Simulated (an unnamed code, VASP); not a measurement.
# Al3Ni2Pd in VASP and in the unnamed code

```
Al Ni Pd
1.0
     4.18023    0.00000    0.00000
    -2.09012    3.62019    0.00000
     0.00000    0.00000    5.14899
Al Ni Pd
3 2 1
Direct
  0.33333 0.66667 0.18251
  0.66667 0.33333 0.81749
  0.00000 0.00000 0.50000
  0.33333 0.66667 0.66600
  0.66667 0.33333 0.33400
  0.00000 0.00000 0.00000
```

Alike in both runs: functional PBE; k mesh 12 × 12 × 8; occupations gaussian, width 0.1 eV; no spin polarisation.

The unnamed code relaxed the structure, and its values are those at the end. VASP's run is a single point on that final structure, the one shown.

```csv
,VASP,unnamed code
version,VASP 6.6.1,unnamed code
potentials or method,"VASP PAW PBE potentials, release 64 (Al, Ni, Pd), cutoff 520 eV","scalar-relativistic, plane waves, PAW"
valence electrons in the cell,39,63
```

|  | VASP | unnamed code | unnamed code less VASP |
| --- | --- | --- | --- |
| gap on the k mesh at the Fermi level (eV) | none | none | - |
| pressure (GPa) | 0.1 | 0.0 | -0.13 |

A gap of «none» marks a metal or a gap that the smearing closes. VASP's potentials hold 39 valence electrons a cell and the unnamed code's 63, so a difference there can come from the potentials and not from the codes.

How long it took:

- unnamed code: 103 s of wall time on 1 thread of an Intel Xeon Platinum 8175M (Skylake/Cascade Lake), started by `dft run input.yaml --threads 1 --pin off --max-ram 2560MiB --backend cpu --events-out ev --progress --plain --runs-dir out`.

Each run was timed once on a shared host, so it is rough. The unnamed code's time covers its whole relaxation, of 4 steps. The unnamed code was a development build.
